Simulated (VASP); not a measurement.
Runs of VASP 6.6.1 on TlCl. The structure is that of space group Pm-3m (No. 221), or close to it. The cells are those of the table. 

```csv
level,cell,k mesh,cutoff (eV),smearing,gap on the mesh (eV),pressure (GPa)
r2SCAN,"a = 3.834 Å, 2 atoms",7 × 7 × 7,550,fermi-dirac 0.05 eV,2.94,0.0
r2SCAN,"a = 3.756 Å, 2 atoms",7 × 7 × 7,550,fermi-dirac 0.05 eV,2.85,2.1
PBE,"a = 3.834 Å, 2 atoms",6 × 6 × 6,500,fermi-dirac 0.05 eV,2.08,1.2
PBE,"a = 3.834 Å, 2 atoms",6 × 6 × 6,500,fermi-dirac 0.02 eV,2.08,1.2
r2SCAN,"a = 3.782 Å, 2 atoms",7 × 7 × 7,550,fermi-dirac 0.05 eV,2.89,1.3
r2SCAN,"a = 3.884 Å, 2 atoms",7 × 7 × 7,550,fermi-dirac 0.05 eV,(a),-1.0
r2SCAN,"a = 3.859 Å, 2 atoms",7 × 7 × 7,550,fermi-dirac 0.05 eV,(b),-0.5
r2SCAN,"a = 3.808 Å, 2 atoms",7 × 7 × 7,550,fermi-dirac 0.05 eV,2.92,0.6
```

Alike in all rows: task single point; potentials or basis VASP PAW PBE potentials, release 64 (Tl_d, Cl); no spin polarisation.

Q: Estimate the missing entries.

A: (a) 3.00; (b) 2.97.

Caveats: spin-orbit coupling is left out, which moves the levels of the heavy elements; the PAW data sets were made with another functional, which shifts forces and pressure a little (at least some runs); an odd mesh through Γ misses points on the zone boundary, where band edges can lie (at least some runs).

A k mesh can miss the band edges, and the runs leave out spin-orbit coupling on Tl.

Wall-clock times with 2 atoms in the input: PBE single point (2 runs), 9.7 to 12 s each; r2SCAN single point (6 runs), 52 to 58 s each. They ran on one MPI rank of AMD EPYC 7R43 (Zen 3) or Intel Xeon Platinum 8488C (Sapphire Rapids). Launch command: `mpirun -np 1 vasp_std > vasp.out`. Each time covers all that its run computed. The hosts were shared with other jobs.
